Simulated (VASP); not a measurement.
Set up this calculation in VASP 6.6.1, as the native input.

- Task: single point
- Functional: PBE
- Potentials or basis: VASP PAW PBE potentials, release 64 (Ni_sv_GW, O)
- Cutoff: 700 eV
- k mesh: 10 × 10 × 10
- Occupations: gaussian, width 0.05 eV
- Spin: collinear spin, ferromagnetic start
- Starting moments: [1.87, 0.0] μB
- Hubbard terms: Ni d U = 6.2 eV
- Dipole correction: no
- Further INCAR settings: ALGO = Normal; EDIFF = 1e-06; NBANDS = 23

The structure of NiO lies in POSCAR:

```
NiO
1.0
    1.4346851684      0.8283158682      2.3420461999
   -1.4346851684      0.8283158682      2.3420461999
    0.0000000000     -1.6566317363      2.3420461999
Ni O
1 1
Direct
    1.0000000000      0.0000000000      0.0000000000
    0.5000000000      0.5000000000      0.5000000000
```

The input as run:

INCAR

```
ALGO = Normal ; EDIFF = 1E-6
ENCUT = 700 ; GGA = PE
GGA_COMPAT = F ; ISIF = 2
ISMEAR = 0 ; ISPIN = 2
LASPH = T ; LCHARG = T
LDAU = T ; LDAUJ = 0 0
LDAUL = 2 -1 ; LDAUPRINT = 1
LDAUTYPE = 2 ; LDAUU = 6.2 0
LELF = T ; LMAXMIX = 4
LORBIT = 11 ; LREAL = F
LVHAR = T ; LWAVE = F
MAGMOM = 1.87 0 ; NBANDS = 23
NELM = 200 ; PREC = Accurate
SIGMA = 0.05
```

KPOINTS

```
k-points
0
Gamma
  10 10 10
```

Potentials or basis: VASP PAW PBE potentials, release 64 (Ni_sv_GW, O).

Launch:

```sh
$ cat potpaw_PBE.64/Ni_sv_GW/POTCAR potpaw_PBE.64/O/POTCAR > POTCAR
$ mpirun -np 1 vasp_std > vasp.out
```

Results of the run:

- Pressure: 34.8 GPa
- Band gap on the k mesh: 2.43 eV (least direct gap 3.32 eV)
- Net moment: 2.00 μB per cell
- Site moments: Ni +1.78; O +0.19 μB
- Valence electrons inside the program's atomic spheres: Ni 16.20; O 5.10

Caveat: the cell stands under pressure; a cell with one magnetic atom can't hold antiferromagnetic order, which such compounds often take.

Run time: 4.8 min on 1 thread of AMD EPYC 7R13 Processor (Zen 3), with other jobs on the host, peak memory 0.24 GiB.
